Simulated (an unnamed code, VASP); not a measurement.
**Two plane-wave programs on MoS2**

The input INCAR:

```
  PREC = Accurate
  ENCUT = 400
  EDIFF = 1E-6
  ISMEAR = 0
  SIGMA = 0.04
  LREAL = False
  LASPH = True
  NELM = 120
  ALGO = Normal
  ISIF = 2
  LWAVE = False
  LCHARG = True
  LDIPOL = True
  IDIPOL = 3
  DIPOL = 0.5 0.5 0.379
  GGA = PS
  IVDW = 12
  LELF = True
  LVHAR = True
  LVACPOTAV = True
  NBANDS = 20
  GGA_COMPAT = False
  NELMDL = -8
```

KPOINTS

```
regular mesh
0
Gamma
  12 12 1
```

File POSCAR:

```
MoS2
1.0
    3.1238467834      0.0000000000      0.0000000000
   -1.5619233917      2.7053306720      0.0000000000
    0.0000000000      0.0000000000     24.4600000000
S Mo
2 1
Direct
    0.6666666667      0.3333333333      0.3156808644
    0.6666666667      0.3333333333      0.4431425482
    0.3333333333      0.6666666667      0.3795332974
```

Input for the unnamed code:

```yaml
crystal:
  lattice:
    - [3.1238467834, 0.0, 0.0]
    - [-1.5619233917, 2.705330672, 0.0]
    - [0.0, 0.0, 24.46]
  atoms:
    - { symbol: S, position: [0.6666666667, 0.3333333333, 0.3156808644] }
    - { symbol: Mo, position: [0.3333333333, 0.6666666667, 0.3795332974] }
    - { symbol: S, position: [0.6666666667, 0.3333333333, 0.4431425482] }
basis:
  ecutwfc: 420
kpoints:
  mp_grid: { grid: [12, 12, 1] }
hamiltonian:
  xc: pbesol
  dispersion: d3bj
  pseudopotentials: { kind: paw, paw: { folder: soft_1 } }
scf:
  occupations: { method: gaussian, width: 0.04 }
  n_extra_bands: 7
  max_iter: 160
output:
  forces: true
  eigenvalues: true
efield:
  axis: 3
  dipole_correction: true
```

Alike in both runs: task single point; functional PBEsol; dispersion D3(BJ); k mesh 12 × 12 × 1; occupations gaussian, width 0.04 eV; no spin polarisation.

|  | VASP | unnamed code |
| --- | --- | --- |
| version | VASP 6.6.1 | unnamed code |
| potentials or method | VASP PAW PBE potentials, release 64 (S, Mo_sv), cutoff 400 eV | scalar-relativistic, plane waves, PAW |
| valence electrons in the cell | 26 | 26 |

```csv
,VASP,unnamed code,unnamed code less VASP
gap on the k mesh at the Fermi level (eV),1.87,1.86,-0.005
least direct gap on the mesh (eV),1.87,1.86,-0.005
rms of the force components (eV/Å),0.048,0.047,-0.0007
```

VASP's potentials were made for PBE, not for PBEsol, and the unnamed code warns of the same on its side.

Time and hardware:

- unnamed code: 4 s of wall time on 2 threads of an Intel Xeon Platinum 8488C (Sapphire Rapids), started by `dft run input.yaml --threads 2 --pin off --max-ram 5120MiB --backend cpu --events-out ev --progress --plain --runs-dir out`.

Each time is that of a single run on a shared host, so it is rough. A run may also have computed things that aren't shown. The unnamed code was a development build.
